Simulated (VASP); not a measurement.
Here is a VASP 6.6.1 calculation.

INCAR

```
SYSTEM = GaAs
ALGO = Normal
DIPOL = 0.5 0.5 0.500
EDIFF = 1E-6
ENCUT = 400
GGA = PE
GGA_COMPAT = .False.
IDIPOL = 3
ISIF = 2
ISMEAR = 0
LASPH = .True.
LCHARG = .False.
LDIPOL = .True.
LREAL = .False.
LWAVE = .False.
NBANDS = 16
NELM = 120
NELMDL = -8
PREC = Accurate
SIGMA = 0.02
```

File KPOINTS:

```
k-points
0
Gamma
  9 9 1
  0 0 0
```

Contents of POSCAR:

```
GaAs
1.0
    3.7920000000      0.0000000000      0.0000000000
   -1.8960000000      3.2839683312      0.0000000000
    0.0000000000      0.0000000000     28.0000000000
Ga As
1 1
Direct
    0.3333333333      0.6666666667      0.5000000000
    0.6666666667      0.3333333333      0.5000000000
```

Potentials or basis: VASP PAW PBE potentials, release 64 (Ga_d, As).

Run with:

```console
$ cat potpaw_PBE.64/Ga_d/POTCAR potpaw_PBE.64/As/POTCAR > POTCAR
$ mpirun -np 1 vasp_std > vasp.out
```

(1) Estimate the band gap on the k mesh.

## Answers

(1) 1.92 eV (least direct gap 2.19 eV).

Timing: the PBE single point behind this (2 atoms in its input) took 98 s (wall time) on one MPI rank of Intel Xeon 8481C. The host was shared with other jobs, which can slow a run.
